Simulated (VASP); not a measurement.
Wanted: the native input for a VASP 6.6.1 run.

```
Task                   : single point
Functional             : r2SCAN
Potentials or basis    : VASP PAW PBE potentials, release 64 (Cu, C, Ni, O)
Cutoff                 : 660 eV
k mesh                 : 5 × 5 × 3
Occupations            : methfessel-paxton, width 0.1 eV
Spin                   : no spin polarisation
Dipole correction      : no
Further INCAR settings : ALGO = Normal; EDIFF = 1e-06; NBANDS = 41
```

Crystal: CuNiCO.

```
Cu C Ni O
1.0
     3.40187    0.00000    0.00000
     0.00000    3.40187    0.00000
     0.00000    0.00000    7.69491
Cu C Ni O
2 2 2 2
Cartesian
  2.5514 0.8505 3.8475
  0.8505 2.5514 3.8475
  0.8505 0.8505 2.6486
  2.5514 2.5514 5.0463
  0.8505 2.5514 0.0000
  2.5514 0.8505 0.0000
  0.8505 0.8505 7.1224
  2.5514 2.5514 0.5725
```

These files were run (other wordings do the same):

POSCAR

```
CuNiCO
1.0
    3.4018710700      0.0000000000      0.0000000000
    0.0000000000      3.4018710700      0.0000000000
    0.0000000000      0.0000000000      7.6949096800
Cu C Ni O
2 2 2 2
Direct
    0.7500000000      0.2500000000      0.5000000000
    0.2500000000      0.7500000000      0.5000000000
    0.2500000000      0.2500000000      0.3442000000
    0.7500000000      0.7500000000      0.6558000000
    0.2500000000      0.7500000000      0.0000000000
    0.7500000000      0.2500000000      0.0000000000
    0.2500000000      0.2500000000      0.9256000000
    0.7500000000      0.7500000000      0.0744000000
```

INCAR.step1

```
SYSTEM = CuNiCO
ALGO     = Normal         ! electronic algorithm
EDIFF    = 1E-5           ! SCF threshold, eV
ENCUT    = 660            ! plane-wave cutoff, eV
GGA      = PE             ! functional
GGA_COMPAT= .False.      
ISMEAR   = 1              ! smearing method
LASPH    = .True.         ! aspherical terms in the spheres
LCHARG   = .False.        ! write CHGCAR
LREAL    = .False.        ! projectors in reciprocal space
LWAVE    = .True.         ! write WAVECAR
NBANDS   = 41             ! bands
NELM     = 120            ! most SCF steps
PREC     = Accurate       ! precision mode
SIGMA    = 0.1            ! smearing width, eV
```

INCAR.step2

```
SYSTEM = CuNiCO
ALGO     = Normal         ! electronic algorithm
EDIFF    = 1E-6           ! SCF threshold, eV
ENCUT    = 660            ! plane-wave cutoff, eV
GGA_COMPAT= .False.      
ISIF     = 2              ! what is computed and relaxed
ISMEAR   = 1              ! smearing method
ISTART   = 1            
LASPH    = .True.         ! aspherical terms in the spheres
LCHARG   = .False.        ! write CHGCAR
LMIXTAU  = .True.       
LREAL    = .False.        ! projectors in reciprocal space
LWAVE    = .False.        ! write WAVECAR
METAGGA  = R2SCAN         ! meta-GGA
NBANDS   = 41             ! bands
NELM     = 120            ! most SCF steps
PREC     = Accurate       ! precision mode
SIGMA    = 0.1            ! smearing width, eV
```

KPOINTS

```
k-points
0
Gamma
  5 5 3
  0 0 0
```

Potentials or basis: VASP PAW PBE potentials, release 64 (Cu, C, Ni, O).

Launch:

```sh
$ cat potpaw_PBE.64/Cu/POTCAR potpaw_PBE.64/C/POTCAR potpaw_PBE.64/Ni/POTCAR potpaw_PBE.64/O/POTCAR > POTCAR
$ cp INCAR.step1 INCAR
$ mpirun -np 1 vasp_std > vasp.out
$ cp INCAR.step2 INCAR
$ mpirun -np 1 vasp_std > vasp.out
```

Results of the run:

```
Pressure               : 14.5 GPa
Largest force          : 2.597 eV/Å
Band gap on the k mesh : zero (bands 31 and 32 overlap by 1.22 eV)
```

Caveat: the k points lie up to 0.37 Å⁻¹ apart, too coarse for converged energies and pressures of a metal; the PAW data sets were made with another functional, which shifts forces and pressure a little; the run has no spin polarisation.

Wall time 4.1 min on 1 thread of Intel Xeon 8481C, on a shared host, peak memory 0.28 GiB.
